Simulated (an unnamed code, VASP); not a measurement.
# Two plane-wave programs on AlGa2As3

Contents of POSCAR:

```
AlGa2As3
1.0
   -2.0055488369      6.0162553552      2.8348041631
    2.0055488369     -6.0162553552      2.8348041631
    2.0055488369      6.0162553552     -2.8348041631
Al As Ga
1 3 2
Direct
   -0.0007339419     -0.0007339419      0.0000000000
    0.7501398560      0.2501398560      0.5000000000
    0.4166020127      0.2500147254      0.1665872873
    0.0834274381      0.2500147254      0.8334127127
    0.6671413519      0.0002823176      0.6668590344
    0.3334232832      0.0002823176      0.3331409656
```

INCAR.step1

```
SYSTEM = AlGa2As3
PREC = Accurate
ENCUT = 520
EDIFF = 1E-5
ISMEAR = 0
SIGMA = 0.01
LREAL = .False.
LASPH = .True.
NELM = 60
ALGO = Normal
ISIF = 2
LWAVE = .True.
LCHARG = .False.
GGA = PE
NBANDS = 31
KPAR = 4
```

The input INCAR.step2:

```
SYSTEM = AlGa2As3
PREC = Accurate
ENCUT = 520
EDIFF = 1E-6
ISMEAR = 0
SIGMA = 0.01
LREAL = .False.
LASPH = .True.
NELM = 60
ALGO = Normal
ISIF = 2
LWAVE = .False.
LCHARG = .False.
GGA = PE
LHFCALC = .True.
HFSCREEN = 0.2079
PRECFOCK = Fast
ISTART = 1
NBANDS = 31
KPAR = 4
```

Contents of KPOINTS:

```
regular mesh
0
Gamma
  4 4 4
  0 0 0
```

Input for the unnamed code:

```yaml
crystal:
  lattice:
    - [-2.0055488369, 6.0162553552, 2.8348041631]
    - [2.0055488369, -6.0162553552, 2.8348041631]
    - [2.0055488369, 6.0162553552, -2.8348041631]
  atoms:
    - { symbol: Al, position: [-0.0007339419, -0.0007339419, 0.0] }
    - { symbol: As, position: [0.750139856, 0.250139856, 0.5] }
    - { symbol: Ga, position: [0.6671413519, 0.0002823176, 0.6668590344] }
    - { symbol: As, position: [0.4166020127, 0.2500147254, 0.1665872873] }
    - { symbol: Ga, position: [0.3334232832, 0.0002823176, 0.3331409656] }
    - { symbol: As, position: [0.0834274381, 0.2500147254, 0.8334127127] }
kpoints:
  mp_grid: { grid: [4, 4, 4] }
  band_path:
    path:
      - [0.0, 0.0, 0.0]
      - [0.5, -0.5, 0.5]
      - [0.2777813899, -0.2777813899, 0.7222186101]
      - [-0.2777813899, 0.2777813899, 0.2777813899]
      - [0.3055051921, 0.3055051921, -0.3055051921]
      - [0.6944948079, -0.3055051921, 0.3055051921]
      - [0.0, 0.5, 0.0]
      - [0.25, 0.25, 0.25]
      - [0.5, 0.0, 0.0]
    npoints: 1
hamiltonian:
  xc: hse06
scf:
  occupations: { method: fixed }
  n_extra_bands: 5
output:
  forces: true
  stress: true
  eigenvalues: true
```

Alike in both runs: task single point; functional HSE06; k mesh 4 × 4 × 4; no spin polarisation.

```csv
,VASP,unnamed code
version,VASP 6.6.1,unnamed code
potentials or method,"VASP PAW PBE potentials, release 64 (Al, As, Ga_d)","plane waves, PAW"
plane-wave cutoff (eV),520,420
occupations,"gaussian, width 0.01 eV",fixed
valence electrons in the cell,44,74
```

The unnamed code gave:

```
gap on the k mesh at the Fermi level (eV) : 1.83
pressure (GPa)                            : 0.5
rms of the force components (eV/Å)        : 0.012
```

**Question.** What did VASP give for the same quantities?

**Answer.** gap on the k mesh at the Fermi level (eV): 1.82; pressure (GPa): 0.3; rms of the force components (eV/Å): 0.015.

VASP's potentials hold 44 valence electrons a cell and the unnamed code's 74, so a difference there can come from the potentials and not from the codes. The unnamed code's warnings: stress exchange threshold loose, stress scf threshold loose.

The k mesh is coarse, so the values compare programs but aren't converged.

How long it took:

- unnamed code: 163 s of wall time on 4 threads of an Arm Neoverse V2, started by `dft run input.yaml --threads 4 --pin off --max-ram 6451MiB --backend cpu --events-out ev --progress --plain --runs-dir out`.

Each time is that of a single run on a host shared with other jobs, which can slow it. A time includes anything else that the run computed. The unnamed code was a development build.
